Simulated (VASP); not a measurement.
# TaTeS in VASP: notebook

Runs on TaTeS. Level: PBE+D3(BJ). Tasks: single point.

Program: VASP 6.6.1. These are calculated values, not measurements. Logs are shortened: lines on timing, memory, paths and dates and some standing lists are left out, and cuts for length are marked.

### Step 1. The cell of the first run

The cell holds a slab with vacuum, 3 atoms: a = 3.496 Å, b = 3.496 Å, c = 32.000 Å, α = 90.00°, β = 90.00°, γ = 120.00°.

### Step 2. Single point, PBE+D3(BJ)

INCAR reads:

```
SYSTEM = TaTeS
ALGO = Normal ; DIPOL = 0.5 0.5 0.500
EDIFF = 1E-6 ; ENCUT = 520
GGA = PE ; IDIPOL = 3
ISIF = 2 ; ISMEAR = 0
IVDW = 12 ; LASPH = .True.
LCHARG = .False. ; LDIPOL = .True.
LREAL = .False. ; LWAVE = .False.
NBANDS = 18 ; NELM = 100
PREC = Accurate ; SIGMA = 0.1
```

KPOINTS reads:

```
k-points
0
Gamma
  15 15 1
  0 0 0
```

POSCAR reads:

```
TaTeS
1.0
    3.4964604892      0.0000000000      0.0000000000
   -1.7482302446      3.0280236070      0.0000000000
    0.0000000000      0.0000000000     32.0000000000
Ta S Te
1 1 1
Direct
    0.0000000000      0.0000000000      0.5055223734
    0.3333333333      0.6666666667      0.5497338805
    0.6666666667      0.3333333333      0.4447437461
```

Potentials or basis: VASP PAW PBE potentials, release 64 (Ta_pv, S, Te).

Launch:

```
> cat potpaw_PBE.64/Ta_pv/POTCAR potpaw_PBE.64/S/POTCAR potpaw_PBE.64/Te/POTCAR > POTCAR
> mpirun -np 1 vasp_std > vasp.out
```

OUTCAR:

```text
SYSTEM = TaTeS
   EDIFF = 1E-6
   ENCUT = 520
   GGA = PE
   ISIF = 2
   ISMEAR = 0
   IVDW = 12
   LASPH = .True.
   LREAL = .False.
   NELM = 100
   PREC = Accurate
 IVDW          = 12

 ion  position               nearest neighbor table
   1  0.000  0.000  0.506-   2 2.47   2 2.47   2 2.47   3 2.80   3 2.80   3 2.80
   2  0.333  0.667  0.550-   1 2.47   1 2.47   1 2.47
   3  0.667  0.333  0.445-   1 2.80   1 2.80   1 2.80

  LATTYP: Found a hexagonal cell.
 ALAT       =     3.4964604892
 C/A-ratio  =     9.1521125718

  Lattice vectors:

 A1 = (   3.4964604892,   0.0000000000,   0.0000000000)
 A2 = (  -1.7482302446,   3.0280236070,   0.0000000000)
 A3 = (   0.0000000000,   0.0000000000,  32.0000000000)

Analysis of symmetry for initial positions (statically):
=====================================================================
 Subroutine PRICEL returns:
 Original cell was already a primitive cell.

 Routine SETGRP: Setting up the symmetry group for a
 hexagonal supercell.

 Subroutine GETGRP returns: Found  6 space group operations
 (whereof  6 operations were pure point group operations)
 out of a pool of 24 trial point group operations.

The static configuration has the point symmetry C_3v.

Analysis of symmetry for dynamics (positions and initial velocities):
=====================================================================
 Subroutine PRICEL returns:
 Original cell was already a primitive cell.

 Routine SETGRP: Setting up the symmetry group for a
 hexagonal supercell.

 Subroutine GETGRP returns: Found  6 space group operations
 (whereof  6 operations were pure point group operations)
 out of a pool of 24 trial point group operations.

The dynamic configuration has the point symmetry C_3v.

 Subroutine INISYM returns: Found  6 space group operations
 (whereof  6 operations are pure point group operations),
 and found     1 'primitive' translations

----------------------------------------------------------------------------------------

                                     Primitive cell

  volume of cell :     338.7957

  direct lattice vectors                    reciprocal lattice vectors
     3.496460489  0.000000000  0.000000000     0.286003518  0.165124208  0.000000000
    -1.748230245  3.028023607  0.000000000     0.000000000  0.330248416  0.000000000
     0.000000000  0.000000000 32.000000000     0.000000000  0.000000000  0.031250000

  length of vectors
     3.496460489  3.496460489 32.000000000     0.330248416  0.330248416  0.031250000

  position of ions in fractional coordinates (direct lattice)
[... 81 lines left out ...]
   EDIFF  = 0.1E-05   stopping-criterion for ELM
   LREAL  =      F    real-space projection
[... 7 lines left out ...]
   TEBEG  =    0.0;   TEEND  =   0.0 temperature during run
   PSTRESS=    0.0 pullay stress
   NELECT =      23.0000    total number of electrons
   NUPDOWN=      -1.0000    fix difference up-down
   EMIN   =  10.00;   EMAX   =-10.00  energy-range for DOS
   EFERMI =   0.00;   METHOD = LEGACY
   ISMEAR =     0;   SIGMA  =   0.10  broadening in eV -4-tet -1-fermi 0-gaus
   EFERMI_NEDOS =   21; number of points for ismear=-14 and -15
   IALGO  =     38    algorithm
   IMIX   =      4    mixing-type and parameters
     AMIX     =   0.40;   BMIX     =  1.00
     AMIX_MAG =   1.60;   BMIX_MAG =  1.00
  volume/ion in A,a.u.               =     112.93       762.10
  Fermi-wavevector in a.u.,A,eV,Ry     =   0.667839  1.262032  6.068312  0.446008
  Thomas-Fermi vector in A             =   1.742568
   LORBIT       =      0    0 simple, 1 ext, 2 COOP (PROOUT), +10 PAW based schemes
   GGA     = PE    functional components
   LHFCALC =     F    Hartree Fock is set to
   AEXX    =    0.0000 exact exchange contribution
   IVDW    =    12    specifies the selected vdW correction
   LEPSILON=     F    determine dielectric tensor
   LRPA    =     F    only Hartree local field effects (RPA)
 non-spin polarized calculation
 Gauss-broadening in eV      SIGMA  =   0.10
  energy-cutoff  :      520.00
  volume of cell :      338.80
 maximum number of plane-waves:      9203
 NGX is ok and might be reduce to    28
   NGX = 13   NGY = 13   NGZ =119

 number of electron      22.9999998 magnetization

 dipolmoment           0.000000      0.000000      0.048150 electrons x Angstroem

 Free energy of the ion-electron system (eV)
  ---------------------------------------------------
  ext. energy  EPLUGINS =         0.00000000
  ---------------------------------------------------
  free energy    TOTEN  =       -20.98319206 eV

  energy without entropy =      -20.96976163  energy(sigma->0) =      -20.97647684

 E-fermi :  -2.3322     XC(G=0):  -2.4461

 val. band max:       -2.3715581147   @ k =   0.2667   0.1333   0.0000
 cond. band min:      -2.3051806132   @ k =   0.2000   0.1333   0.0000
 fundamental gap:      0.0663775015
 Fermi energy:        -2.3322018648

 k-point     1 :       0.0000    0.0000    0.0000
  band No.  band energies     occupation
      1     -37.5221      2.00000
      2     -37.5193      2.00000
      3     -37.5193      2.00000
      4     -16.5081      2.00000
      5     -14.9768      2.00000
      6      -8.3054      2.00000
[... 481 lines left out ...]
      5     -13.1951      2.00000
      6      -8.3130      2.00000
[... 10 lines left out ...]
     17       3.0095      0.00000
     18       3.9965      0.00000

 [... further k-points ...]

------------------------ aborting loop because EDIFF is reached ----------------------------------------

 vacuum level on the upper side and lower side of the slab       (xc-potential included)         0.398        -0.411

 Edisp (eV)   -0.98041

 E8    (eV) :    -0.4745

  FORCE on cell =-STRESS in cart. coord.  units (eV):
  Direction    XX          YY          ZZ          XY          YZ          ZX
  --------------------------------------------------------------------------------------
  -------------------------------------------------------------------------------------
  Total      -0.00511    -0.00511     0.03242     0.00000    -0.00000    -0.00000
  in kB      -0.02416    -0.02416     0.15332     0.00000    -0.00000    -0.00000
  external pressure =        0.04 kB  Pullay stress =        0.00 kB

 VOLUME and BASIS-vectors are now :
 -----------------------------------------------------------------------------
  energy-cutoff  :      520.00
  volume of cell :      338.80
      direct lattice vectors                 reciprocal lattice vectors
     3.496460489  0.000000000  0.000000000     0.286003518  0.165124208  0.000000000
    -1.748230245  3.028023607  0.000000000     0.000000000  0.330248416  0.000000000
     0.000000000  0.000000000 32.000000000     0.000000000  0.000000000  0.031250000

 POSITION                                       TOTAL-FORCE (eV/Angst)
 -----------------------------------------------------------------------------------
      0.00000      0.00000     16.17672         0.000000     -0.000000      0.012324
     -0.00000      2.01868     17.59148        -0.000000      0.000000      0.007462
      1.74823      1.00934     14.23180        -0.000000     -0.000000     -0.019786
 -----------------------------------------------------------------------------------
    total drift:                               -0.000000     -0.000000     -0.000411

  FREE ENERGIE OF THE ION-ELECTRON SYSTEM (eV)
  ---------------------------------------------------
  free  energy   TOTEN  =       -21.9636047079 eV

  energy  without entropy=      -21.9501742816  energy(sigma->0) =      -21.95688949

 vacuum level on the upper side and lower side of the slab         2.617         1.794
```

Run time: 4.7 min. Hardware: 1 thread of AMD EPYC 7R43 (Zen 3), shared host; peak memory 0.54 GiB.

Results:

- Free energy: -21.9636 eV
- Largest force: 0.020 eV/Å
- Dispersion energy per atom: -0.327 eV

Forces on the atoms (eV/Å):
```
Ta   0.000  0.000  0.012
S    0.000  0.000  0.007
Te   0.000  0.000 -0.020
```

Caveat: spin-orbit coupling is left out, which moves the levels of the heavy elements.

### Step 3. Single point, PBE+D3(BJ)

This run uses another cell than the first one, of 112.48 Å³/atom, 0.996 times its volume.

INCAR reads:

```
ALGO = Normal
DIPOL = 0.5 0.5 0.500
EDIFF = 1E-6
ENCUT = 520
GGA = PE
IDIPOL = 3
ISIF = 2
ISMEAR = 0
IVDW = 12
LASPH = True
LCHARG = False
LDIPOL = True
LREAL = False
LWAVE = False
NBANDS = 18
NELM = 100
PREC = Accurate
SIGMA = 0.1
```

KPOINTS reads:

```
k-points
0
Gamma
  15 15 1
```

POSCAR reads:

```
TaTeS
1.0
    3.4893962951      0.0000000000      0.0000000000
   -1.7446981475      3.0219058354      0.0000000000
    0.0000000000      0.0000000000     32.0000000000
Ta S Te
1 1 1
Direct
    0.0000000000      0.0000000000      0.5054800825
    0.3333333333      0.6666666667      0.5499814799
    0.6666666667      0.3333333333      0.4445384376
```

Potentials or basis: VASP PAW PBE potentials, release 64 (Ta_pv, S, Te).

Launch:

```
> cat potpaw_PBE.64/Ta_pv/POTCAR potpaw_PBE.64/S/POTCAR potpaw_PBE.64/Te/POTCAR > POTCAR
> mpirun -np 1 vasp_std > vasp.out
```

OUTCAR:

```text
EDIFF = 1E-6
   ENCUT = 520
   GGA = PE
   ISIF = 2
   ISMEAR = 0
   IVDW = 12
   LASPH = True
   LREAL = False
   NELM = 100
   PREC = Accurate
 IVDW          = 12

 ion  position               nearest neighbor table
   1  0.000  0.000  0.505-   2 2.47   2 2.47   2 2.47   3 2.80   3 2.80   3 2.80
   2  0.333  0.667  0.550-   1 2.47   1 2.47   1 2.47
   3  0.667  0.333  0.445-   1 2.80   1 2.80   1 2.80

  LATTYP: Found a hexagonal cell.
 ALAT       =     3.4893962951
 C/A-ratio  =     9.1706407911

  Lattice vectors:

 A1 = (   3.4893962951,   0.0000000000,   0.0000000000)
 A2 = (  -1.7446981475,   3.0219058354,   0.0000000000)
 A3 = (   0.0000000000,   0.0000000000,  32.0000000000)

Analysis of symmetry for initial positions (statically):
=====================================================================
 Subroutine PRICEL returns:
 Original cell was already a primitive cell.

 Routine SETGRP: Setting up the symmetry group for a
 hexagonal supercell.

 Subroutine GETGRP returns: Found  6 space group operations
 (whereof  6 operations were pure point group operations)
 out of a pool of 24 trial point group operations.

The static configuration has the point symmetry C_3v.

Analysis of symmetry for dynamics (positions and initial velocities):
=====================================================================
 Subroutine PRICEL returns:
 Original cell was already a primitive cell.

 Routine SETGRP: Setting up the symmetry group for a
 hexagonal supercell.

 Subroutine GETGRP returns: Found  6 space group operations
 (whereof  6 operations were pure point group operations)
 out of a pool of 24 trial point group operations.

The dynamic configuration has the point symmetry C_3v.

 Subroutine INISYM returns: Found  6 space group operations
 (whereof  6 operations are pure point group operations),
 and found     1 'primitive' translations

----------------------------------------------------------------------------------------
[... 120 lines left out ...]
   GGA     = PE    functional components
   LHFCALC =     F    Hartree Fock is set to
   AEXX    =    0.0000 exact exchange contribution
   IVDW    =    12    specifies the selected vdW correction
   LEPSILON=     F    determine dielectric tensor
   LRPA    =     F    only Hartree local field effects (RPA)
 non-spin polarized calculation
 Gauss-broadening in eV      SIGMA  =   0.10
  energy-cutoff  :      520.00
  volume of cell :      337.43
 maximum number of plane-waves:      9179
 NGX is ok and might be reduce to    28
   NGX = 13   NGY = 13   NGZ =119

 number of electron      22.9999999 magnetization

 dipolmoment           0.000000      0.000000      0.048877 electrons x Angstroem

 Free energy of the ion-electron system (eV)
  ---------------------------------------------------
  ext. energy  EPLUGINS =         0.00000000
  ---------------------------------------------------
  free energy    TOTEN  =       -20.98021070 eV

  energy without entropy =      -20.96681208  energy(sigma->0) =      -20.97351139

 E-fermi :  -2.3252     XC(G=0):  -2.4515

 val. band max:       -2.3627841150   @ k =   0.2667   0.1333   0.0000
 cond. band min:      -2.2979782380   @ k =   0.2000   0.1333   0.0000
 fundamental gap:      0.0648058770
 Fermi energy:        -2.3252098611

 k-point     1 :       0.0000    0.0000    0.0000
  band No.  band energies     occupation
      1     -37.5053      2.00000
      2     -37.4989      2.00000
      3     -37.4989      2.00000
      4     -16.4919      2.00000
      5     -14.9872      2.00000
      6      -8.3088      2.00000
[... 481 lines left out ...]
      5     -13.1798      2.00000
      6      -8.3040      2.00000
[... 10 lines left out ...]
     17       3.0185      0.00000
     18       4.0051      0.00000

 [... further k-points ...]

------------------------ aborting loop because EDIFF is reached ----------------------------------------

 vacuum level on the upper side and lower side of the slab       (xc-potential included)         0.406        -0.419

 Edisp (eV)   -0.98301

 E8    (eV) :    -0.4757

  FORCE on cell =-STRESS in cart. coord.  units (eV):
  Direction    XX          YY          ZZ          XY          YZ          ZX
  --------------------------------------------------------------------------------------
  -------------------------------------------------------------------------------------
  Total       0.04449     0.04449    -0.13456     0.00000    -0.00000    -0.00000
  in kB       0.21125     0.21125    -0.63891     0.00000    -0.00000    -0.00000
  external pressure =       -0.07 kB  Pullay stress =        0.00 kB

 VOLUME and BASIS-vectors are now :
 -----------------------------------------------------------------------------
  energy-cutoff  :      520.00
  volume of cell :      337.43
      direct lattice vectors                 reciprocal lattice vectors
     3.489396295  0.000000000  0.000000000     0.286582525  0.165458498  0.000000000
    -1.744698148  3.021905835  0.000000000     0.000000000  0.330916996  0.000000000
     0.000000000  0.000000000 32.000000000     0.000000000  0.000000000  0.031250000

 POSITION                                       TOTAL-FORCE (eV/Angst)
 -----------------------------------------------------------------------------------
      0.00000      0.00000     16.17536        -0.000000     -0.000000      0.043612
     -0.00000      2.01460     17.59941         0.000000      0.000000     -0.060205
      1.74470      1.00730     14.22523        -0.000000     -0.000000      0.016593
 -----------------------------------------------------------------------------------
    total drift:                                0.000000     -0.000000     -0.000332

  FREE ENERGIE OF THE ION-ELECTRON SYSTEM (eV)
  ---------------------------------------------------
  free  energy   TOTEN  =       -21.9632251133 eV

  energy  without entropy=      -21.9498264986  energy(sigma->0) =      -21.95652581

 vacuum level on the upper side and lower side of the slab         2.633         1.794
```

OSZICAR:

```text
N       E                     dE             d eps       ncg     rms          rms(c)
DAV:   1     0.126401185356E+03    0.12640E+03   -0.93668E+03  1220   0.882E+02
DAV:   2    -0.776844292194E+01   -0.13417E+03   -0.13100E+03  1336   0.174E+02
DAV:   3    -0.218762003375E+02   -0.14108E+02   -0.14024E+02  1410   0.557E+01
[... 17 lines left out ...]
DAV:  21    -0.209802058089E+02   -0.83392E-05   -0.30967E-07   984   0.165E-03    0.692E-04
DAV:  22    -0.209802082308E+02   -0.24218E-05   -0.53357E-08   970   0.739E-04    0.376E-04
DAV:  23    -0.209802095858E+02   -0.13551E-05   -0.28178E-08   896   0.516E-04    0.239E-04
DAV:  24    -0.209802106261E+02   -0.10402E-05   -0.27890E-08   936   0.413E-04    0.314E-04
DAV:  25    -0.209802106976E+02   -0.71509E-07   -0.55628E-10   798   0.117E-04
   1 F= -.21963225E+02 E0= -.21956526E+02  d E =-.133986E-01
```

Wall time 4.6 min (1 thread of AMD EPYC 7R43 (Zen 3), shared host); peak memory 0.51 GiB.

What came out:

| Property | Result |
| --- | --- |
| Free energy | -21.9632 eV |
| Largest force | 0.060 eV/Å |
| Dispersion energy per atom | -0.328 eV |

Forces in eV/Å, atoms in the order of the input:
```
Ta   0.000  0.000  0.044
S    0.000  0.000 -0.060
Te   0.000  0.000  0.017
```

Caveat: spin-orbit coupling is left out, which moves the levels of the heavy elements.
